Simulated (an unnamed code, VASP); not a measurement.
## Two plane-wave programs on MnO

File INCAR:

```
PREC = Accurate
ENCUT = 600
EDIFF = 1E-6
ISMEAR = -1
SIGMA = 0.05
LREAL = False
LASPH = True
NELM = 120
ALGO = Normal
ISIF = 2
LWAVE = False
LCHARG = False
GGA = PE
NBANDS = 16
GGA_COMPAT = False
```

File KPOINTS:

```
regular mesh
0
Gamma
  7 7 7
```

The input POSCAR:

```
MnO
1.0
    0.0000000000      2.1029520000      2.1029520000
    2.1029520000      0.0000000000      2.1029520000
    2.1029520000      2.1029520000      0.0000000000
Mn O
1 1
Direct
    0.0000000000      0.0000000000      0.0000000000
    0.5000000000      0.5000000000      0.5000000000
```

Input for the unnamed code:

```yaml
crystal:
  lattice:
    - [0.0, 2.102952, 2.102952]
    - [2.102952, 0.0, 2.102952]
    - [2.102952, 2.102952, 0.0]
  atoms:
    - { symbol: Mn, position: [0.0, 0.0, 0.0] }
    - { symbol: O, position: [0.5, 0.5, 0.5] }
  symmetry: { tolerance: 0.0003 }
kpoints:
  mp_grid: { grid: [7, 7, 7], shift: [0, 0, 0] }
magnetization:
  spin_polarized: false
scf:
  occupations: { method: fermi_dirac, width: 0.05 }
hamiltonian:
  pseudopotentials: { kind: paw }
  xc: pbe
basis:
  ecutwfc: 420
output:
  forces: true
  stress: true
  eigenvalues: true
  write_density: true
  write_potential: true
  elf: true
  volumetric_format: npy
```

Alike in both runs: task single point; functional PBE; k mesh 7 × 7 × 7; occupations fermi-dirac, width 0.05 eV; no spin polarisation.

```csv
,VASP,unnamed code
version,VASP 6.6.1,unnamed code
potentials or method,"VASP PAW PBE potentials, release 64 (Mn_pv, O), cutoff 600 eV",PAW plane waves
valence electrons in the cell,19,21
```

VASP gave:

| Quantity | Value |
| --- | --- |
| gap on the k mesh at the Fermi level (eV) | none |
| pressure (GPa) | -14.6 |

Task: Estimate the unnamed code's values.

Result: gap on the k mesh at the Fermi level (eV): none; pressure (GPa): -14.9.

A gap of «none» marks a metal or a gap that the smearing closes. VASP's potentials hold 19 valence electrons a cell and the unnamed code's 21, so a difference there can come from the potentials and not from the codes.

The k mesh is coarse, so the values compare programs but aren't converged.

Run times:

- unnamed code: 0.57 s of wall time on 1 thread of an Intel Xeon 6975P-C (Granite Rapids), started by `dft run input.yaml --threads 1 --pin off --max-ram 2560MiB --backend cpu --events-out ev --progress --plain --runs-dir out`.

Each run was timed once on a shared host, so it is rough. A time includes anything else that the run computed. The unnamed code was a development build. These times show the scale of the cost.
